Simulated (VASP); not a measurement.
# V (Im-3m) in VASP: single point with PBE

Aim: the single point of V with PBE.

Everything below comes from runs of VASP 6.6.1. Logs are shortened: lines on timing, memory, paths and dates and some standing lists are left out, and cuts for length are marked.

## 1. The cell of the first run

It takes space group Im-3m (No. 229, cubic). The conventional cell has a = 3.001 Å, b = 3.001 Å, c = 3.001 Å, α = 90.00°, β = 90.00°, γ = 90.00°. V (site symmetry m-3m) has 14 V at 2.60 to 3.00 Å within 3.4 Å.

## 2. Single point, PBE

Contents of INCAR:

```
SYSTEM = V
PREC = Accurate
ENCUT = 500
EDIFF = 1E-6
ISMEAR = -1
SIGMA = 0.15
LREAL = .FALSE.
LASPH = .TRUE.
NELM = 120
ALGO = Normal
ISIF = 2
LWAVE = .FALSE.
LCHARG = .FALSE.
GGA = PE
NBANDS = 12
GGA_COMPAT = .FALSE.
```

Contents of KPOINTS:

```
regular mesh
0
G
  20 20 20
  0 0 0
```

Contents of POSCAR:

```
V
1.0
   -1.5005147756      1.5005147756      1.5005147756
    1.5005147756     -1.5005147756      1.5005147756
    1.5005147756      1.5005147756     -1.5005147756
V
1
Direct
    0.0000000000      0.0000000000      0.0000000000
```

Potentials or basis: VASP PAW PBE potentials, release 64 (V_sv).

Launch:

```console
> cat potpaw_PBE.64/V_sv/POTCAR > POTCAR
> mpirun -np 1 vasp_std > vasp.out
```

OUTCAR:

```text
SYSTEM = V
   PREC = Accurate
   ENCUT = 500
   EDIFF = 1E-6
   ISMEAR = -1
   LREAL = .FALSE.
   LASPH = .TRUE.
   NELM = 120
   ISIF = 2
   GGA = PE

 ion  position               nearest neighbor table
   1  0.000  0.000  0.000-

  LATTYP: Found a body centered cubic cell.
 ALAT       =     3.0010295512

  Lattice vectors:

 A1 = (  -1.5005147756,   1.5005147756,   1.5005147756)
 A2 = (   1.5005147756,  -1.5005147756,   1.5005147756)
 A3 = (   1.5005147756,   1.5005147756,  -1.5005147756)

Analysis of symmetry for initial positions (statically):
=====================================================================
 Subroutine PRICEL returns:
 Original cell was already a primitive cell.

 Routine SETGRP: Setting up the symmetry group for a
 body centered cubic supercell.

 Subroutine GETGRP returns: Found 48 space group operations
 (whereof 48 operations were pure point group operations)
 out of a pool of 48 trial point group operations.

The static configuration has the point symmetry O_h .

Analysis of symmetry for dynamics (positions and initial velocities):
=====================================================================
 Subroutine PRICEL returns:
 Original cell was already a primitive cell.

 Routine SETGRP: Setting up the symmetry group for a
 body centered cubic supercell.

 Subroutine GETGRP returns: Found 48 space group operations
 (whereof 48 operations were pure point group operations)
 out of a pool of 48 trial point group operations.

The dynamic configuration has the point symmetry O_h .

 Subroutine INISYM returns: Found 48 space group operations
 (whereof 48 operations are pure point group operations),
 and found     1 'primitive' translations

----------------------------------------------------------------------------------------

                                     Primitive cell

  volume of cell :      13.5139

  direct lattice vectors                    reciprocal lattice vectors
    -1.500514776  1.500514776  1.500514776     0.000000000  0.333218978  0.333218978
     1.500514776 -1.500514776  1.500514776     0.333218978  0.000000000  0.333218978
     1.500514776  1.500514776 -1.500514776     0.333218978  0.333218978  0.000000000

  length of vectors
     2.598967829  2.598967829  2.598967829     0.471242798  0.471242798  0.471242798

  position of ions in fractional coordinates (direct lattice)
     0.000000000  0.000000000  0.000000000

  ion indices of the primitive-cell ions
   primitive index   ion index
                 1           1

----------------------------------------------------------------------------------------

 KPOINTS: regular mesh

Automatic generation of k-mesh.
 Grid dimensions read from file:
 generate k-points for:   20   20   20

 Generating k-lattice:

  Cartesian coordinates                     Fractional coordinates (reciprocal lattice)
     0.000000000  0.016660949  0.016660949     0.050000000  0.000000000  0.000000000
     0.016660949  0.000000000  0.016660949     0.000000000  0.050000000  0.000000000
     0.016660949  0.016660949  0.000000000     0.000000000  0.000000000  0.050000000

  Length of vectors
     0.023562140  0.023562140  0.023562140

  Shift w.r.t. Gamma in fractional coordinates (k-lattice)
     0.000000000  0.000000000  0.000000000

 Subroutine IBZKPT returns following result:
 ===========================================

 Found    256 irreducible k-points:

 Following reciprocal coordinates:
            Coordinates               Weight
  0.000000  0.000000  0.000000      1.000000
  0.050000  0.000000  0.000000     12.000000
  0.100000  0.000000  0.000000     12.000000
  0.150000  0.000000  0.000000     12.000000
  0.200000  0.000000  0.000000     12.000000
  0.250000  0.000000  0.000000     12.000000
[... 16 lines left out ...]
  0.200000  0.100000  0.000000     48.000000
  0.250000  0.100000 -0.000000     48.000000
 [... further k-points ...]
   k-points           NKPTS =    256   k-points in BZ     NKDIM =    256   number of bands    NBANDS=     12
   number of dos      NEDOS =    301   number of ions     NIONS =      1
   total plane-waves  NPLWV =   8000
   dimension x,y,z NGX =    20 NGY =   20 NGZ =   20
   dimension x,y,z NGXF=    40 NGYF=   40 NGZF=   40
   ions per type =               1
   NGX,Y,Z   is equivalent  to a cutoff of  12.79, 12.79, 12.79 a.u.
   NGXF,Y,Z  is equivalent  to a cutoff of  25.59, 25.59, 25.59 a.u.
 SYSTEM =  V
   PREC   = accura    normal or accurate (medium, high low for compatibility)
   ISTART =      0    job   : 0-new  1-cont  2-samecut
   ICHARG =      2    charge: 1-file 2-atom 10-const
   ISPIN  =      1    spin polarized calculation?
   LNONCOLLINEAR =      F non collinear calculations
   LSORBIT =      F    spin-orbit coupling
   LASPH  =      T    aspherical Exc in radial PAW
   ENCUT  =  500.0 eV  36.75 Ry    6.06 a.u.   4.74  4.74  4.74*2*pi/ulx,y,z
   NELM   =    120;   NELMIN=  2; NELMDL= -5     # of ELM steps
   EDIFF  = 0.1E-05   stopping-criterion for ELM
   LREAL  =      F    real-space projection
   EDIFFG = 0.1E-04   stopping-criterion for IOM
   NSW    =      0    number of steps for IOM
   IBRION =     -1    ionic relax: 0-MD 1-quasi-New 2-CG
   NFREE  =      0    steps in history (QN), initial steepest desc. (CG)
   ISIF   =      2    stress and relaxation
   ISYM   =      2    0-nonsym 1-usesym 2-fastsym
   POTIM  = 0.5000    time-step for ionic-motion
   TEBEG  =    0.0;   TEEND  =   0.0 temperature during run
   PSTRESS=    0.0 pullay stress
   NELECT =      13.0000    total number of electrons
   NUPDOWN=      -1.0000    fix difference up-down
   EMIN   =  10.00;   EMAX   =-10.00  energy-range for DOS
   EFERMI =   0.00;   METHOD = LEGACY
   ISMEAR =    -1;   SIGMA  =   0.15  broadening in eV -4-tet -1-fermi 0-gaus
   EFERMI_NEDOS =   21; number of points for ismear=-14 and -15
   IALGO  =     38    algorithm
   IMIX   =      4    mixing-type and parameters
     AMIX     =   0.40;   BMIX     =  1.00
     AMIX_MAG =   1.60;   BMIX_MAG =  1.00
  volume/ion in A,a.u.               =      13.51        91.20
  Fermi-wavevector in a.u.,A,eV,Ry     =   1.616078  3.053945 35.534450  2.611708
  Thomas-Fermi vector in A             =   2.710723
   LORBIT       =      0    0 simple, 1 ext, 2 COOP (PROOUT), +10 PAW based schemes
   GGA     = PE    functional components
   LHFCALC =     F    Hartree Fock is set to
   AEXX    =    0.0000 exact exchange contribution
   IVDW    =     0    specifies the selected vdW correction
   LEPSILON=     F    determine dielectric tensor
   LRPA    =     F    only Hartree local field effects (RPA)
 non-spin polarized calculation
  energy-cutoff  :      500.00
  volume of cell :       13.51
 maximum number of plane-waves:       370
   NGX =  9   NGY =  9   NGZ =  9

 number of electron      12.9999990 magnetization

 Free energy of the ion-electron system (eV)
  ---------------------------------------------------
  ext. energy  EPLUGINS =         0.00000000
  ---------------------------------------------------
  free energy    TOTEN  =        -9.05544654 eV

  energy without entropy =       -8.93499229  energy(sigma->0) =       -8.99521941

 E-fermi :   9.7109     XC(G=0): -12.8856

 val. band max:        9.7067743738   @ k =  -0.4000   0.4000   0.1000
 cond. band min:       9.7329962215   @ k =   0.1500   0.0000   0.0000
 fundamental gap:      0.0262218477
 Fermi energy:         9.7108674585

 k-point     1 :       0.0000    0.0000    0.0000
  band No.  band energies     occupation
      1     -54.0438      2.00000
      2     -27.3504      2.00000
      3     -27.3504      2.00000
      4     -27.3504      2.00000
      5       3.0874      2.00000
      6      10.0863      0.15129
      7      10.0863      0.15129
      8      10.0863      0.15129
      9      12.0889      0.00000
     10      12.0889      0.00000
     11      30.1269      0.00000
     12      30.1269      0.00000

 k-point     2 :       0.0500    0.0000    0.0000
  band No.  band energies     occupation
      1     -54.0392      2.00000
      2     -27.3734      2.00000
      3     -27.3576      2.00000
      4     -27.3508      2.00000
      5       3.1885      2.00000
      6      10.0431      0.19686
      7      10.0777      0.15956
      8      10.1581      0.09652
      9      12.0381      0.00000
     10      12.0916      0.00000
     11      29.9459      0.00000
     12      30.1145      0.00000

 k-point     3 :       0.1000    0.0000    0.0000
  band No.  band energies     occupation
      1     -54.0255      2.00000
      2     -27.4392      2.00000
      3     -27.3777      2.00000
      4     -27.3513      2.00000
      5       3.4853      2.00000
      6       9.9197      0.39817
      7      10.0404      0.20011
      8      10.3700      0.02439
      9      11.9140      0.00000
     10      12.1010      0.00000
     11      29.4008      0.00000
     12      30.0118      0.00000
[... 286 lines left out ...]
 k-point    23 :       0.2000    0.1000    0.0000
  band No.  band energies     occupation
      1     -53.9377      2.00000
      2     -27.8312      2.00000
      3     -27.4941      2.00000
      4     -27.3825      2.00000
      5       5.4789      2.00000
      6       9.2547      1.90880
      7       9.4438      1.71149
      8      11.6188      0.00001
      9      11.9917      0.00000
     10      12.3323      0.00000
     11      25.8108      0.00000
     12      27.4859      0.00000

 k-point    24 :       0.2500    0.1000   -0.0000
  band No.  band energies     occupation
      1     -53.9089      2.00000
      2     -27.9509      2.00000
      3     -27.5436      2.00000
      4     -27.3848      2.00000
      5       6.0939      2.00000
      6       9.0277      1.97918
      7       9.3975      1.77973
      8      11.7143      0.00000
      9      12.3736      0.00000
     10      12.6317      0.00000
     11      24.2333      0.00000
     12      26.7253      0.00000

 [... further k-points ...]

------------------------ aborting loop because EDIFF is reached ----------------------------------------

  FORCE on cell =-STRESS in cart. coord.  units (eV):
  Direction    XX          YY          ZZ          XY          YZ          ZX
  --------------------------------------------------------------------------------------
  -------------------------------------------------------------------------------------
  Total        0.0096447      0.0096447      0.0096447      0.0000000      0.0000000      0.0000000
  in kB        1.1434517      1.1434517      1.1434517      0.0000000      0.0000000      0.0000000
  external PRESSURE =       1.1434517 kB  Pullay stress =       0.0000000 kB

 VOLUME and BASIS-vectors are now :
 -----------------------------------------------------------------------------
  energy-cutoff  :      500.00
  volume of cell :       13.51
      direct lattice vectors                 reciprocal lattice vectors
    -1.500514776  1.500514776  1.500514776     0.000000000  0.333218978  0.333218978
     1.500514776 -1.500514776  1.500514776     0.333218978  0.000000000  0.333218978
     1.500514776  1.500514776 -1.500514776     0.333218978  0.333218978  0.000000000

 POSITION                                       TOTAL-FORCE (eV/Angst)
 -----------------------------------------------------------------------------------
      0.00000      0.00000      0.00000        -0.000000     -0.000000      0.000000
 -----------------------------------------------------------------------------------
    total drift:                                0.000000      0.000000      0.000000

  FREE ENERGIE OF THE ION-ELECTRON SYSTEM (eV)
  ---------------------------------------------------
  free  energy   TOTEN  =        -9.0554465377 eV

  energy  without entropy=       -8.9349922894  energy(sigma->0) =       -8.99521941
```

Run time: 34 s. Hardware: 1 thread of Intel Xeon (Emerald Rapids), shared host; peak memory 0.15 GiB.

Results:

* Free energy: -9.0554 eV
* Pressure: 0.1 GPa
* Band gap on the k mesh: zero (an odd number of electrons rules out a gap without spin polarisation)

The gap in the log of VASP goes by the Fermi energy; the results here count the filled bands.